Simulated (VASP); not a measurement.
Input of a VASP 6.6.1 run:

The input INCAR:

```
ALGO = Normal ; EDIFF = 1E-8
ENCUT = 500 ; GGA = CA
GGA_COMPAT = False ; IBRION = 6
ISIF = 3 ; ISMEAR = -1
LASPH = True ; LCHARG = False
LREAL = False ; LWAVE = False
NBANDS = 12 ; NELM = 120
NFREE = 2 ; NSW = 1
POTIM = 0.015 ; PREC = Accurate
SIGMA = 0.15
```

File KPOINTS:

```
k-points
0
Gamma
  20 20 20
```

The input POSCAR:

```
Ti
1.0
    0.0000000000      1.9692394219      1.9692394219
    1.9692394219      0.0000000000      1.9692394219
    1.9692394219      1.9692394219      0.0000000000
Ti
1
Direct
    0.0000000000      0.0000000000      0.0000000000
```

Potentials or basis: VASP PAW LDA potentials, release 64 (Ti_sv).

Run with:

```sh
$ cat potpaw_LDA.64/Ti_sv/POTCAR > POTCAR
$ mpirun -np 1 vasp_std > vasp.out
```

Estimate the elastic constants C11, C12, C44.

152, 138, 62 GPa.

Estimate the Voigt bulk modulus.

142 GPa.

Clamped-ion elastic tensor (GPa):
```
152 138 138   0   0   0
138 152 138   0   0   0
138 138 152   0   0   0
  0   0   0  62   0   0
  0   0   0   0  62   0
  0   0   0   0   0  62
```

Pressure term: the cell is under a pressure of 6.7 GPa, the mean of the first three numbers on OUTCAR's first "in kB" line. By convention, VASP's IBRION = 6 tables give the curvature of the energy in logarithmic strain, while the moduli and stability follow from the slopes of stress against strain. In a stressed cell the two differ by the pressure in the nine constants of the upper-left block (C11, C12, …, C33). So 6.7 GPa was added to those nine, and the others, such as C44, are unchanged. That makes C11 152 GPa in place of 145, and the Voigt bulk modulus 142 GPa in place of 136.

Caveat: the cell is under stress, which shifts elastic constants.

The LDA elastic-constant run behind this took 27 min of wall time on one MPI rank of virtual AMD Turin. The host was shared with other jobs.
